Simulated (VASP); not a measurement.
# GaN (Cc) in VASP: a series of runs, part 2 of 2

VASP 6.6.1. The steps go on from the part before.

## Step 4: Single point, r2SCAN (mode 7 (550.3 1/cm) frozen in, largest displacement +0.263 Å)

Input file POSCAR:

```
GaN
1.0
    3.1799996605      0.0000000000      0.0000000000
   -1.5899998303      2.7539604900      0.0000000000
    0.0000000000      0.0000000000      5.1660000000
Ga N
2 2
Direct
    0.3167500204      0.6666666667      0.0000000000
    0.6500833537      0.3333333333      0.5000000000
    0.4158805120      0.6666666667      0.3750000000
    0.7492138453      0.3333333333      0.8750000000
```

Input file INCAR.step1:

```
SYSTEM = GaN
  PREC = Accurate
  ENCUT = 520
  ISMEAR = 0
  SIGMA = 0.05
  LREAL = .FALSE.
  LASPH = .TRUE.
  NELM = 100
  NBANDS = 26
  GGA = PE
  ALGO = Normal
  EDIFF = 1E-4
  LWAVE = .TRUE.
  LCHARG = .FALSE.
```

Input file INCAR.step2:

```
SYSTEM = GaN
  PREC = Accurate
  ENCUT = 520
  EDIFF = 1E-7
  ISMEAR = 0
  SIGMA = 0.05
  LREAL = .FALSE.
  LASPH = .TRUE.
  NELM = 100
  ALGO = Normal
  ISIF = 2
  LWAVE = .FALSE.
  LCHARG = .TRUE.
  METAGGA = R2SCAN
  LMIXTAU = .TRUE.
  LELF = .TRUE.
  LVHAR = .TRUE.
  NBANDS = 26
  ISTART = 1
```

Input file KPOINTS:

```
regular mesh
0
G
  12 12 6
  0 0 0
```

Potentials or basis: VASP PAW PBE potentials, release 64 (Ga_d, N).

Run with:

```sh
> cat potpaw_PBE.64/Ga_d/POTCAR potpaw_PBE.64/N/POTCAR > POTCAR
> cp INCAR.step1 INCAR
> mpirun -np 1 vasp_std > vasp.out
> cp INCAR.step2 INCAR
> mpirun -np 1 vasp_std > vasp.out
```

OUTCAR:

```text
SYSTEM = GaN
   PREC = Accurate
   ENCUT = 520
   EDIFF = 1E-7
   ISMEAR = 0
   LREAL = .FALSE.
   LASPH = .TRUE.
   NELM = 100
   ISIF = 2
   METAGGA = R2SCAN
   ISTART = 1

 ion  position               nearest neighbor table
   1  0.317  0.667  0.000-   4 1.70   3 1.96   4 1.97   4 2.21
   2  0.650  0.333  0.500-   3 1.70   4 1.96   3 1.97   3 2.21
   3  0.416  0.667  0.375-   2 1.70   1 1.96   2 1.97   2 2.21
   4  0.749  0.333  0.875-   1 1.70   2 1.96   1 1.97   1 2.21

  LATTYP: Found a hexagonal cell.
 ALAT       =     3.1799996605
 C/A-ratio  =     1.6245284753

  Lattice vectors:

 A1 = (   3.1799996605,   0.0000000000,   0.0000000000)
 A2 = (  -1.5899998303,   2.7539604900,   0.0000000000)
 A3 = (   0.0000000000,   0.0000000000,   5.1660000000)

Analysis of symmetry for initial positions (statically):
=====================================================================
 Subroutine PRICEL returns:
 Original cell was already a primitive cell.

 Routine SETGRP: Setting up the symmetry group for a
 hexagonal supercell.

 Subroutine GETGRP returns: Found  2 space group operations
 (whereof  1 operations were pure point group operations)
 out of a pool of 24 trial point group operations.

The static configuration has the point symmetry C_1 .
 The point group associated with its full space group is C_1h.

Analysis of symmetry for dynamics (positions and initial velocities):
=====================================================================
 Subroutine PRICEL returns:
 Original cell was already a primitive cell.

 Routine SETGRP: Setting up the symmetry group for a
 hexagonal supercell.

 Subroutine GETGRP returns: Found  2 space group operations
 (whereof  1 operations were pure point group operations)
 out of a pool of 24 trial point group operations.

The dynamic configuration has the point symmetry C_1 .
 The point group associated with its full space group is C_1h.

 Subroutine INISYM returns: Found  2 space group operations
 (whereof  1 operations are pure point group operations),
 and found     1 'primitive' translations

----------------------------------------------------------------------------------------

                                     Primitive cell

  volume of cell :      45.2417

  direct lattice vectors                    reciprocal lattice vectors
     3.179999661  0.000000000  0.000000000     0.314465442  0.181556708  0.000000000
    -1.589999830  2.753960490  0.000000000     0.000000000  0.363113416  0.000000000
     0.000000000  0.000000000  5.166000000     0.000000000  0.000000000  0.193573364

  length of vectors
     3.179999661  3.179999661  5.166000000     0.363113416  0.363113416  0.193573364

  position of ions in fractional coordinates (direct lattice)
     0.316750020  0.666666667  0.000000000
     0.650083354  0.333333333  0.500000000
     0.415880512  0.666666667  0.375000000
     0.749213845  0.333333333  0.875000000

  ion indices of the primitive-cell ions
   primitive index   ion index
                 1           1
                 2           2
                 3           3
                 4           4

----------------------------------------------------------------------------------------

 KPOINTS: regular mesh

Automatic generation of k-mesh.
 Grid dimensions read from file:
 generate k-points for:   12   12    6

 Generating k-lattice:

  Cartesian coordinates                     Fractional coordinates (reciprocal lattice)
     0.026205454  0.015129726  0.000000000     0.083333333  0.000000000  0.000000000
     0.000000000  0.030259451  0.000000000     0.000000000  0.083333333  0.000000000
     0.000000000  0.000000000  0.032262227     0.000000000  0.000000000  0.166666667

  Length of vectors
     0.030259451  0.030259451  0.032262227

  Shift w.r.t. Gamma in fractional coordinates (k-lattice)
     0.000000000  0.000000000  0.000000000

 Subroutine IBZKPT returns following result:
 ===========================================

 Found    242 irreducible k-points:

 Following reciprocal coordinates:
            Coordinates               Weight
  0.000000  0.000000  0.000000      1.000000
  0.083333  0.000000  0.000000      4.000000
  0.000000  0.083333  0.000000      2.000000
  0.166667  0.000000  0.000000      4.000000
  0.000000  0.166667  0.000000      2.000000
  0.250000  0.000000  0.000000      4.000000
[... 16 lines left out ...]
 -0.083333  0.416667  0.000000      4.000000
 -0.416667  0.333333  0.000000      4.000000
 [... further k-points ...]
   k-points           NKPTS =    242   k-points in BZ     NKDIM =    242   number of bands    NBANDS=     26
   number of dos      NEDOS =    301   number of ions     NIONS =      4
   total plane-waves  NPLWV =  23040
   dimension x,y,z NGX =    24 NGY =   24 NGZ =   40
   dimension x,y,z NGXF=    48 NGYF=   48 NGZF=   80
   ions per type =               2   2
   NGX,Y,Z   is equivalent  to a cutoff of  12.55, 12.55, 12.87 a.u.
   NGXF,Y,Z  is equivalent  to a cutoff of  25.09, 25.09, 25.74 a.u.
 SYSTEM =  GaN
   PREC   = accura    normal or accurate (medium, high low for compatibility)
   ISTART =      1    job   : 0-new  1-cont  2-samecut
   ICHARG =      0    charge: 1-file 2-atom 10-const
   ISPIN  =      1    spin polarized calculation?
   LNONCOLLINEAR =      F non collinear calculations
   LSORBIT =      F    spin-orbit coupling
   LASPH  =      T    aspherical Exc in radial PAW
   ENCUT  =  520.0 eV  38.22 Ry    6.18 a.u.   5.91  5.91  9.61*2*pi/ulx,y,z
   NELM   =    100;   NELMIN=  2; NELMDL=  0     # of ELM steps
   EDIFF  = 0.1E-06   stopping-criterion for ELM
   LREAL  =      F    real-space projection
   EDIFFG = 0.1E-05   stopping-criterion for IOM
   NSW    =      0    number of steps for IOM
   IBRION =     -1    ionic relax: 0-MD 1-quasi-New 2-CG
   NFREE  =      0    steps in history (QN), initial steepest desc. (CG)
   ISIF   =      2    stress and relaxation
   ISYM   =      2    0-nonsym 1-usesym 2-fastsym
   POTIM  = 0.5000    time-step for ionic-motion
   TEBEG  =    0.0;   TEEND  =   0.0 temperature during run
   PSTRESS=    0.0 pullay stress
   NELECT =      36.0000    total number of electrons
   NUPDOWN=      -1.0000    fix difference up-down
   EMIN   =  10.00;   EMAX   =-10.00  energy-range for DOS
   EFERMI =   0.00;   METHOD = LEGACY
   ISMEAR =     0;   SIGMA  =   0.05  broadening in eV -4-tet -1-fermi 0-gaus
   EFERMI_NEDOS =   21; number of points for ismear=-14 and -15
   IALGO  =     38    algorithm
   IMIX   =      4    mixing-type and parameters
     AMIX     =   0.40;   BMIX     =  1.00
     AMIX_MAG =   1.60;   BMIX_MAG =  1.00
  volume/ion in A,a.u.               =      11.31        76.33
  Fermi-wavevector in a.u.,A,eV,Ry     =   1.517036  2.866783 31.312431  2.301399
  Thomas-Fermi vector in A             =   2.626346
   LORBIT       =      0    0 simple, 1 ext, 2 COOP (PROOUT), +10 PAW based schemes
   METAGGA = R2SCAN    functional components
   LHFCALC =     F    Hartree Fock is set to
   AEXX    =    0.0000 exact exchange contribution
   IVDW    =     0    specifies the selected vdW correction
   LEPSILON=     F    determine dielectric tensor
   LRPA    =     F    only Hartree local field effects (RPA)
 non-spin polarized calculation
 Gauss-broadening in eV      SIGMA  =   0.05
  energy-cutoff  :      520.00
  volume of cell :       45.24
 maximum number of plane-waves:      1236
   NGX = 11   NGY = 11   NGZ = 19

 number of electron      36.0000000 magnetization

 Free energy of the ion-electron system (eV)
  ---------------------------------------------------
  ext. energy  EPLUGINS =         0.00000000
  ---------------------------------------------------
  free energy    TOTEN  =       -42.40196927 eV

  energy without entropy =      -42.40196927  energy(sigma->0) =      -42.40196927

 E-fermi :   5.7533     XC(G=0): -12.6775

 val. band max:        5.4504249339   @ k =   0.0000   0.0000   0.0000
 cond. band min:       7.5495435075   @ k =   0.0000   0.0000   0.0000
 fundamental gap:      2.0991185736
 Fermi energy:         5.7533281841

 k-point     1 :       0.0000    0.0000    0.0000
  band No.  band energies     occupation
      1     -12.0336      2.00000
      2     -11.0086      2.00000
      3      -8.8690      2.00000
      4      -8.8517      2.00000
      5      -8.7613      2.00000
      6      -8.7585      2.00000
[... 685 lines left out ...]
     25      17.5442      0.00000
     26      19.5726      0.00000

 [... further k-points ...]

------------------------ aborting loop because EDIFF is reached ----------------------------------------

  FORCE on cell =-STRESS in cart. coord.  units (eV):
  Direction    XX          YY          ZZ          XY          YZ          ZX
  --------------------------------------------------------------------------------------
  -------------------------------------------------------------------------------------
  Total        6.3404468      3.2110759      1.6808708     -0.0000000      0.0000000      4.4352056
  in kB      224.5387311    113.7161033     59.5258682     -0.0000000      0.0000000    157.0670760
  external PRESSURE =     132.5935676 kB  Pullay stress =       0.0000000 kB

 VOLUME and BASIS-vectors are now :
 -----------------------------------------------------------------------------
  energy-cutoff  :      520.00
  volume of cell :       45.24
      direct lattice vectors                 reciprocal lattice vectors
     3.179999661  0.000000000  0.000000000     0.314465442  0.181556708  0.000000000
    -1.589999830  2.753960490  0.000000000     0.000000000  0.363113416  0.000000000
     0.000000000  0.000000000  5.166000000     0.000000000  0.000000000  0.193573364

 POSITION                                       TOTAL-FORCE (eV/Angst)
 -----------------------------------------------------------------------------------
     -0.05273      1.83597      0.00000         4.796793      2.367498      1.589685
      1.53726      0.91799      2.58300         4.796793     -2.367498      1.589685
      0.26250      1.83597      1.93725        -4.796793      2.478288     -1.589685
      1.85250      0.91799      4.52025        -4.796793     -2.478288     -1.589685
 -----------------------------------------------------------------------------------
    total drift:                                0.002547      0.000041      0.010550

  FREE ENERGIE OF THE ION-ELECTRON SYSTEM (eV)
  ---------------------------------------------------
  free  energy   TOTEN  =       -42.4019692710 eV

  energy  without entropy=      -42.4019692710  energy(sigma->0) =      -42.40196927
```

Wall time 10 min (1 thread of Intel Xeon 6975P-C, shared host); peak memory 0.35 GiB.

Results:

| Quantity | Value |
| --- | --- |
| Free energy | -42.4020 eV |
| Pressure | 13.3 GPa |
| Largest force | 5.628 eV/Å |
| Band gap on the k mesh | 2.10 eV, direct |

Forces in eV/Å, atoms in the order of the input:
```
Ga   4.797  2.367  1.590
Ga   4.797 -2.367  1.590
N   -4.797  2.478 -1.590
N   -4.797 -2.478 -1.590
```

Stress tensor (GPa, compression positive):
```
22.45  0.00 15.71
 0.00 11.37  0.00
15.71  0.00  5.95
```

Caveat: the cell differs from its parent crystal (mode 7 (550.3 1/cm) frozen in, largest displacement +0.263 Å); the PAW data sets were made with another functional, which shifts forces and pressure a little.
